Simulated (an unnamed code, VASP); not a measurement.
**NiO: VASP beside the unnamed code**

```
Ni O
1.0
     0.00000    2.26822    2.26822
     2.26822    0.00000    2.26822
     2.26822    2.26822    0.00000
Ni O
1 1
Direct
  0.00000 0.00000 0.00000
  0.25000 0.25000 0.25000
```

Alike in both runs: task single point; functional PBE; k mesh 10 × 10 × 10; occupations fermi-dirac, width 0.05 eV; collinear spin.

|  | VASP | unnamed code |
| --- | --- | --- |
| version | VASP 6.6.1 | unnamed code |
| potentials or method | VASP PAW PBE potentials, release 64 (Ni_sv_GW, O_h) | unnamed-code PAW |
| plane-wave cutoff (eV) | 1340 | 420 |
| valence electrons in the cell | 24 | 24 |

|  | VASP | unnamed code | unnamed code less VASP |
| --- | --- | --- | --- |
| gap on the k mesh at the Fermi level (eV) | none | none | - |
| pressure (GPa) | -4.5 | -4.9 | -0.36 |
| net moment per atom (μB) | 0.99 | 0.98 | -0.002 |
| size of the moment on the site where the two differ most (μB) | 0.28 | 0.38 | +0.101 |

Site moments also hang on the region over which each program counts them. A gap of «none» marks a metal or a gap that the smearing closes.

How long it took:

- unnamed code: 4.9 s of wall time on 1 thread of an Intel Xeon at 2.3 GHz, started by `dft run input.yaml --threads 1 --pin off --max-ram 3584MiB --backend cpu --events-out ev --progress --plain --runs-dir out`.

Each time is that of a single run on a host shared with other jobs, which can slow it. A time includes anything else that the run computed. The unnamed code was a development build. These times show the scale of the cost.
